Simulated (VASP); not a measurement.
# TiSi2 (Fddd) in VASP: further runs

TiSi2 is run at these levels: PBE+U; tasks: single point.

Program: VASP 6.6.1. These are calculated values, not measurements. Logs are shortened: lines on timing, memory, paths and dates and some standing lists are left out, and cuts for length are marked.

## 1. The cell of the first run

It takes space group Fddd (No. 70, orthorhombic). The conventional cell has a = 4.779 Å, b = 8.235 Å, c = 8.526 Å, α = 90.00°, β = 90.00°, γ = 90.00°. Within 3.4 Å of Ti (site symmetry 222) lie 10 Si at 2.55 to 2.78 Å and 4 Ti at 3.20 Å. Within 3.3 Å of Si (site symmetry 2) lie 9 Si at 2.52 to 3.20 Å and 5 Ti at 2.55 to 2.78 Å.

## 2. Single point, PBE+U

Input file INCAR:

```
SYSTEM = TiSi2
PREC     = Accurate       ! precision mode
ENCUT    = 520            ! plane-wave cutoff, eV
EDIFF    = 1E-6           ! SCF threshold, eV
ISMEAR   = -1             ! smearing method
SIGMA    = 0.05           ! smearing width, eV
LREAL    = .FALSE.        ! projectors in reciprocal space
LASPH    = .TRUE.         ! aspherical terms in the spheres
NELM     = 150            ! most SCF steps
ALGO     = Normal         ! electronic algorithm
ISIF     = 2              ! what is computed and relaxed
LWAVE    = .FALSE.        ! write WAVECAR
LCHARG   = .FALSE.        ! write CHGCAR
LMAXMIX  = 4              ! l up to which the mixer works
LDAU     = .TRUE.         ! DFT+U
LDAUTYPE = 2            
LDAUL    = 2 -1           ! shell
LDAUU    = 1 0            ! U, eV
LDAUJ    = 0 0          
LDAUPRINT= 1            
GGA      = PE             ! functional
NBANDS   = 29             ! bands
```

Input file KPOINTS:

```
Automatic mesh
0
G
  7 7 7
  0 0 0
```

Input file POSCAR:

```
TiSi2
1.0
    0.0000000000      4.1175163063      4.2628978354
    2.3895119538      0.0000000000      4.2628978354
    2.3895119538      4.1175163063      0.0000000000
Ti Si
2 4
Direct
    0.7500000000      0.7500000000      0.7500000000
    0.5000000000      0.5000000000      0.5000000000
    0.4125656100      0.0874343900      0.4125656100
    0.0874343900      0.4125656100      0.0874343900
    0.1625656100      0.8374343900      0.1625656100
    0.8374343900      0.1625656100      0.8374343900
```

Potentials or basis: VASP PAW PBE potentials, release 64 (Ti_sv, Si).

Command:

```
> cat potpaw_PBE.64/Ti_sv/POTCAR potpaw_PBE.64/Si/POTCAR > POTCAR
> mpirun -np 1 vasp_std > vasp.out
```

OUTCAR:

```text
SYSTEM = TiSi2
   PREC = Accurate
   ENCUT = 520
   EDIFF = 1E-6
   ISMEAR = -1
   LREAL = .FALSE.
   LASPH = .TRUE.
   NELM = 150
   ISIF = 2
   GGA = PE

 ion  position               nearest neighbor table
   1  0.750  0.750  0.750-   6 2.55   5 2.55   6 2.55   5 2.55   3 2.74   3 2.74   4 2.74   4 2.74
                             3 2.78   4 2.78
   2  0.500  0.500  0.500-   4 2.55   3 2.55   4 2.55   3 2.55   5 2.74   5 2.74   6 2.74   6 2.74
                             5 2.78   6 2.78
   3  0.413  0.087  0.413-   6 2.52   6 2.52   2 2.55   2 2.55   4 2.68   1 2.74   1 2.74   1 2.78
                             4 2.79   4 2.79
   4  0.087  0.413  0.087-   5 2.52   5 2.52   2 2.55   2 2.55   3 2.68   1 2.74   1 2.74   1 2.78
                             3 2.79   3 2.79
   5  0.163  0.837  0.163-   4 2.52   4 2.52   1 2.55   1 2.55   6 2.68   2 2.74   2 2.74   2 2.78
                             6 2.79   6 2.79
   6  0.837  0.163  0.837-   3 2.52   3 2.52   1 2.55   1 2.55   5 2.68   2 2.74   2 2.74   2 2.78
                             5 2.79   5 2.79

  LATTYP: Found a face centered orthorhombic cell.
 ALAT       =     4.7790239076
 B/A-ratio  =     1.7231620456
 C/A-ratio  =     1.7840035613

  Lattice vectors:

 A1 = (   0.0000000000,   4.1175163063,   4.2628978354)
 A2 = (   2.3895119538,   0.0000000000,   4.2628978354)
 A3 = (   2.3895119538,   4.1175163063,   0.0000000000)

Analysis of symmetry for initial positions (statically):
=====================================================================
 Subroutine PRICEL returns:
 Original cell was already a primitive cell.

 Routine SETGRP: Setting up the symmetry group for a
 face centered orthorhombic supercell.

 Subroutine GETGRP returns: Found  8 space group operations
 (whereof  4 operations were pure point group operations)
 out of a pool of  8 trial point group operations.

The static configuration has the point symmetry D_2 .
 The point group associated with its full space group is D_2h.

Analysis of symmetry for dynamics (positions and initial velocities):
=====================================================================
 Subroutine PRICEL returns:
 Original cell was already a primitive cell.

 Routine SETGRP: Setting up the symmetry group for a
 face centered orthorhombic supercell.

 Subroutine GETGRP returns: Found  8 space group operations
 (whereof  4 operations were pure point group operations)
 out of a pool of  8 trial point group operations.

The dynamic configuration has the point symmetry D_2 .
 The point group associated with its full space group is D_2h.

 Subroutine INISYM returns: Found  8 space group operations
 (whereof  4 operations are pure point group operations),
 and found     1 'primitive' translations

----------------------------------------------------------------------------------------

                                     Primitive cell

  volume of cell :      83.8841

  direct lattice vectors                    reciprocal lattice vectors
     0.000000000  4.117516306  4.262897835    -0.209247750  0.121432427  0.117291106
     2.389511954  0.000000000  4.262897835     0.209247750 -0.121432427  0.117291106
     2.389511954  4.117516306  0.000000000     0.209247750  0.121432427 -0.117291106

  length of vectors
     5.926739280  4.886928006  4.760641544     0.268863643  0.268863643  0.268863643

  position of ions in fractional coordinates (direct lattice)
     0.750000000  0.750000000  0.750000000
     0.500000000  0.500000000  0.500000000
     0.412565610  0.087434390  0.412565610
     0.087434390  0.412565610  0.087434390
     0.162565610  0.837434390  0.162565610
     0.837434390  0.162565610  0.837434390

  ion indices of the primitive-cell ions
   primitive index   ion index
                 1           1
                 2           2
                 3           3
                 4           4
                 5           5
                 6           6

[... 86 lines left out ...]
   ISMEAR =    -1;   SIGMA  =   0.05  broadening in eV -4-tet -1-fermi 0-gaus
   EFERMI_NEDOS =   21; number of points for ismear=-14 and -15
   IALGO  =     38    algorithm
   IMIX   =      4    mixing-type and parameters
     AMIX     =   0.40;   BMIX     =  1.00
     AMIX_MAG =   1.60;   BMIX_MAG =  1.00
  volume/ion in A,a.u.               =      13.98        94.35
  Fermi-wavevector in a.u.,A,eV,Ry     =   1.278994  2.416947 22.256742  1.635824
  Thomas-Fermi vector in A             =   2.411504
   LORBIT       =      0    0 simple, 1 ext, 2 COOP (PROOUT), +10 PAW based schemes
 LDA+U is selected, type is set to LDAUTYPE =  2
   angular momentum for each species LDAUL =     2   -1
   U (eV)           for each species LDAUU =   1.0  0.0
   J (eV)           for each species LDAUJ =   0.0  0.0
   GGA     = PE    functional components
   LHFCALC =     F    Hartree Fock is set to
   AEXX    =    0.0000 exact exchange contribution
   IVDW    =     0    specifies the selected vdW correction
   LEPSILON=     F    determine dielectric tensor
   LRPA    =     F    only Hartree local field effects (RPA)
 non-spin polarized calculation
  energy-cutoff  :      520.00
  volume of cell :       83.88
 maximum number of plane-waves:      2286
 NGX is ok and might be reduce to    48

atom =   1  type =  1  l = 2

 onsite density matrix

spin component  1

  0.2036  0.0000  0.0000  0.0000  0.0000
  0.0000  0.2070  0.0000  0.0000  0.0000
  0.0000  0.0000  0.1935  0.0000 -0.0093
  0.0000  0.0000  0.0000  0.2405  0.0000
  0.0000  0.0000 -0.0093  0.0000  0.1816

spin component  2

  0.2036  0.0000  0.0000  0.0000  0.0000
  0.0000  0.2070  0.0000  0.0000  0.0000
  0.0000  0.0000  0.1935  0.0000 -0.0093
  0.0000  0.0000  0.0000  0.2405  0.0000
  0.0000  0.0000 -0.0093  0.0000  0.1816

 occupancies and eigenvectors

  o =  0.1765  v =  0.0000  0.0000 -0.4800  0.0000 -0.8772  0.0000  0.0000  0.0000  0.0000  0.0000      0.0000  0.0000  0.0000  0.0000  0.0000  0.0000  0.0000  0.0000  0.0000  0.0000
  o =  0.1765  v =  0.0000  0.0000  0.0000  0.0000  0.0000  0.0000  0.0000 -0.4800  0.0000 -0.8772      0.0000  0.0000  0.0000  0.0000  0.0000  0.0000  0.0000  0.0000  0.0000  0.0000
  o =  0.1986  v =  0.0000  0.0000 -0.8772  0.0000  0.4800  0.0000  0.0000  0.0000  0.0000  0.0000      0.0000  0.0000  0.0000  0.0000  0.0000  0.0000  0.0000  0.0000  0.0000  0.0000
  o =  0.1986  v =  0.0000  0.0000  0.0000  0.0000  0.0000  0.0000  0.0000 -0.8772  0.0000  0.4800      0.0000  0.0000  0.0000  0.0000  0.0000  0.0000  0.0000  0.0000  0.0000  0.0000
  o =  0.2036  v =  0.0000  0.0000  0.0000  0.0000  0.0000  1.0000  0.0000  0.0000  0.0000  0.0000      0.0000  0.0000  0.0000  0.0000  0.0000  0.0000  0.0000  0.0000  0.0000  0.0000
  o =  0.2036  v =  1.0000  0.0000  0.0000  0.0000  0.0000  0.0000  0.0000  0.0000  0.0000  0.0000      0.0000  0.0000  0.0000  0.0000  0.0000  0.0000  0.0000  0.0000  0.0000  0.0000
  o =  0.2070  v =  0.0000  0.0000  0.0000  0.0000  0.0000  0.0000  1.0000  0.0000  0.0000  0.0000      0.0000  0.0000  0.0000  0.0000  0.0000  0.0000  0.0000  0.0000  0.0000  0.0000
  o =  0.2070  v =  0.0000  1.0000  0.0000  0.0000  0.0000  0.0000  0.0000  0.0000  0.0000  0.0000      0.0000  0.0000  0.0000  0.0000  0.0000  0.0000  0.0000  0.0000  0.0000  0.0000
  o =  0.2405  v =  0.0000  0.0000  0.0000  1.0000  0.0000  0.0000  0.0000  0.0000  0.0000  0.0000      0.0000  0.0000  0.0000  0.0000  0.0000  0.0000  0.0000  0.0000  0.0000  0.0000
  o =  0.2405  v =  0.0000  0.0000  0.0000  0.0000  0.0000  0.0000  0.0000  0.0000  1.0000  0.0000      0.0000  0.0000  0.0000  0.0000  0.0000  0.0000  0.0000  0.0000  0.0000  0.0000

atom =   2  type =  1  l = 2

 onsite density matrix

spin component  1

  0.2036  0.0000  0.0000  0.0000  0.0000
  0.0000  0.2070  0.0000  0.0000  0.0000
  0.0000  0.0000  0.1935  0.0000 -0.0093
  0.0000  0.0000  0.0000  0.2405  0.0000
  0.0000  0.0000 -0.0093  0.0000  0.1816

spin component  2

  0.2036  0.0000  0.0000  0.0000  0.0000
  0.0000  0.2070  0.0000  0.0000  0.0000
  0.0000  0.0000  0.1935  0.0000 -0.0093
  0.0000  0.0000  0.0000  0.2405  0.0000
  0.0000  0.0000 -0.0093  0.0000  0.1816

 occupancies and eigenvectors

  o =  0.1765  v =  0.0000  0.0000 -0.4800  0.0000 -0.8772  0.0000  0.0000  0.0000  0.0000  0.0000      0.0000  0.0000  0.0000  0.0000  0.0000  0.0000  0.0000  0.0000  0.0000  0.0000
  o =  0.1765  v =  0.0000  0.0000  0.0000  0.0000  0.0000  0.0000  0.0000 -0.4800  0.0000 -0.8772      0.0000  0.0000  0.0000  0.0000  0.0000  0.0000  0.0000  0.0000  0.0000  0.0000
  o =  0.1986  v =  0.0000  0.0000 -0.8772  0.0000  0.4800  0.0000  0.0000  0.0000  0.0000  0.0000      0.0000  0.0000  0.0000  0.0000  0.0000  0.0000  0.0000  0.0000  0.0000  0.0000
  o =  0.1986  v =  0.0000  0.0000  0.0000  0.0000  0.0000  0.0000  0.0000 -0.8772  0.0000  0.4800      0.0000  0.0000  0.0000  0.0000  0.0000  0.0000  0.0000  0.0000  0.0000  0.0000
  o =  0.2036  v =  0.0000  0.0000  0.0000  0.0000  0.0000  1.0000  0.0000  0.0000  0.0000  0.0000      0.0000  0.0000  0.0000  0.0000  0.0000  0.0000  0.0000  0.0000  0.0000  0.0000
  o =  0.2036  v =  1.0000  0.0000  0.0000  0.0000  0.0000  0.0000  0.0000  0.0000  0.0000  0.0000      0.0000  0.0000  0.0000  0.0000  0.0000  0.0000  0.0000  0.0000  0.0000  0.0000
  o =  0.2070  v =  0.0000  0.0000  0.0000  0.0000  0.0000  0.0000  1.0000  0.0000  0.0000  0.0000      0.0000  0.0000  0.0000  0.0000  0.0000  0.0000  0.0000  0.0000  0.0000  0.0000
  o =  0.2070  v =  0.0000  1.0000  0.0000  0.0000  0.0000  0.0000  0.0000  0.0000  0.0000  0.0000      0.0000  0.0000  0.0000  0.0000  0.0000  0.0000  0.0000  0.0000  0.0000  0.0000
  o =  0.2405  v =  0.0000  0.0000  0.0000  1.0000  0.0000  0.0000  0.0000  0.0000  0.0000  0.0000      0.0000  0.0000  0.0000  0.0000  0.0000  0.0000  0.0000  0.0000  0.0000  0.0000
  o =  0.2405  v =  0.0000  0.0000  0.0000  0.0000  0.0000  0.0000  0.0000  0.0000  1.0000  0.0000      0.0000  0.0000  0.0000  0.0000  0.0000  0.0000  0.0000  0.0000  0.0000  0.0000

 number of electron      40.0000003 magnetization

 Free energy of the ion-electron system (eV)
  ---------------------------------------------------
  ext. energy  EPLUGINS =         0.00000000
  ---------------------------------------------------
  free energy    TOTEN  =       -39.05406217 eV

  energy without entropy =      -39.03393721  energy(sigma->0) =      -39.04399969

 E-fermi :  10.2605     XC(G=0): -11.7403

 val. band max:       10.2597108133   @ k =  -0.1429   0.1429   0.1429
 cond. band min:      10.2607811568   @ k =  -0.4286   0.1429  -0.0000
 fundamental gap:      0.0010703435
 Fermi energy:        10.2604518087

 k-point     1 :       0.0000    0.0000    0.0000
  band No.  band energies     occupation
      1     -46.2816      2.00000
      2     -46.2534      2.00000
      3     -22.6530      2.00000
      4     -22.6432      2.00000
      5     -22.5551      2.00000
      6     -22.5418      2.00000
[... 757 lines left out ...]
     28      14.2673      0.00000
     29      14.4040      0.00000

 [... further k-points ...]

------------------------ aborting loop because EDIFF is reached ----------------------------------------

  FORCE on cell =-STRESS in cart. coord.  units (eV):
  Direction    XX          YY          ZZ          XY          YZ          ZX
  --------------------------------------------------------------------------------------
  -------------------------------------------------------------------------------------
  Total        1.8813315      1.0115702      2.2291966      0.0000000      0.0000000      0.0000000
  in kB       35.9332471     19.3208917     42.5774357      0.0000000      0.0000000      0.0000000
  external PRESSURE =      32.6105248 kB  Pullay stress =       0.0000000 kB

 VOLUME and BASIS-vectors are now :
 -----------------------------------------------------------------------------
  energy-cutoff  :      520.00
  volume of cell :       83.88
      direct lattice vectors                 reciprocal lattice vectors
     0.000000000  4.117516306  4.262897835    -0.209247750  0.121432427  0.117291106
     2.389511954  0.000000000  4.262897835     0.209247750 -0.121432427  0.117291106
     2.389511954  4.117516306  0.000000000     0.209247750  0.121432427 -0.117291106

 POSITION                                       TOTAL-FORCE (eV/Angst)
 -----------------------------------------------------------------------------------
      3.58427      6.17627      6.39435         0.000000     -0.000000      0.000000
      2.38951      4.11752      4.26290        -0.000000     -0.000000      0.000000
      1.19476      3.39749      2.13145         0.000000     -0.013286     -0.000000
      1.19476      0.72003      2.13145         0.000000      0.013286     -0.000000
      2.38951      1.33873      4.26290        -0.000000     -0.013286      0.000000
      2.38951      6.89630      4.26290        -0.000000      0.013286      0.000000
 -----------------------------------------------------------------------------------
    total drift:                               -0.000000     -0.000000      0.000000

  FREE ENERGIE OF THE ION-ELECTRON SYSTEM (eV)
  ---------------------------------------------------
  free  energy   TOTEN  =       -39.0540621704 eV

  energy  without entropy=      -39.0339372065  energy(sigma->0) =      -39.04399969
```

It took 82 s on 1 thread of Intel Xeon 6975P-C (Granite Rapids), shared host; peak memory 0.31 GiB.

What came out:

```yaml
Free_energy: -39.0541 eV
Pressure: 3.3 GPa
Largest_force: 0.013 eV/Å
Band_gap_on_the_k_mesh: zero (bands 20 and 21 overlap by 1.85 eV)
```

Forces on the atoms (eV/Å):
```
Ti   0.000  0.000  0.000
Ti   0.000  0.000  0.000
Si   0.000 -0.013  0.000
Si   0.000  0.013  0.000
Si   0.000 -0.013  0.000
Si   0.000  0.013  0.000
```

Eigenvalues of the final occupation matrices:
```tsv
site	spin	trace	eigenvalues
site 1 d	1	1.03	0.18 0.20 0.20 0.21 0.24
site 1 d	2	1.03	0.18 0.20 0.20 0.21 0.24
site 2 d	1	1.03	0.18 0.20 0.20 0.21 0.24
site 2 d	2	1.03	0.18 0.20 0.20 0.21 0.24
```

Caveat: the cell stands under pressure; U without spin polarisation on a metal has little footing; the U is typed as a test and isn't derived for this compound.

[end of part 1 of 2]

The gap in the log of VASP goes by the Fermi energy; the results here count the filled bands.